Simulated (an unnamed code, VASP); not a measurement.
**Two plane-wave programs on Mg**

INCAR

```
SYSTEM = Mg
ALGO = Normal
EDIFF = 1E-6
ENCUT = 600
GGA = CA
GGA_COMPAT = .False.
ISIF = 2
ISMEAR = -1
LASPH = .True.
LCHARG = .True.
LELF = .True.
LREAL = .False.
LVHAR = .True.
LWAVE = .False.
NBANDS = 7
NELM = 120
PREC = Accurate
SIGMA = 0.1
```

File KPOINTS:

```
k-points
0
Gamma
  16 16 16
  0 0 0
```

Contents of POSCAR:

```
Mg
1.0
    0.0000000000      2.0654979698      2.0654979698
    2.0654979698      0.0000000000      2.0654979698
    2.0654979698      2.0654979698      0.0000000000
Mg
1
Direct
    0.0000000000      0.0000000000      0.0000000000
```

Input for the unnamed code:

```yaml
crystal:
  lattice:
    - [0.0, 2.0654979698, 2.0654979698]
    - [2.0654979698, 0.0, 2.0654979698]
    - [2.0654979698, 2.0654979698, 0.0]
  atoms:
    - { symbol: Mg, position: [0.0, 0.0, 0.0] }
kpoints:
  mp_grid: { grid: [16, 16, 16] }
scf:
  occupations: { method: fermi_dirac, width: 0.1 }
hamiltonian:
  xc: lda
  pseudopotentials: { kind: paw }
output:
  forces: true
  stress: true
  eigenvalues: true
```

Change from the starting cell: volume scaled by 0.809, to set the pressure.

Alike in both runs: task single point; functional LDA; k mesh 16 × 16 × 16; occupations fermi-dirac, width 0.1 eV; no spin polarisation.

```csv
,VASP,unnamed code
version,VASP 6.6.1,unnamed code
potentials or method,"VASP PAW LDA potentials, release 64 (Mg)","PAW with the unnamed code's default frozen-core files, scalar-relativistic"
plane-wave cutoff (eV),600,420
valence electrons in the cell,2,10
```

VASP gave:

| Item | Value |
| --- | --- |
| pressure (GPa) | 12.2 |

**Question.** Estimate the unnamed code's values.

**Answer.** Pressure (GPa): 12.5.

LDA's correlation is that of Perdew and Zunger in VASP and of Perdew and Wang (1992) in the unnamed code. VASP's potentials hold 2 valence electrons a cell and the unnamed code's 10, so a difference there can come from the potentials and not from the codes.

Run times:

- unnamed code: 1.1 s of wall time on 1 thread of an Intel Xeon Platinum 8375C (Ice Lake), started by `dft run input.yaml --threads 1 --pin off --max-ram 3584MiB --backend cpu --events-out ev --progress --plain --runs-dir out`.

Each time is that of a single run on a host shared with other jobs, which can slow it. A time includes anything else that the run computed. The unnamed code was a development build. These times show the scale of the cost.
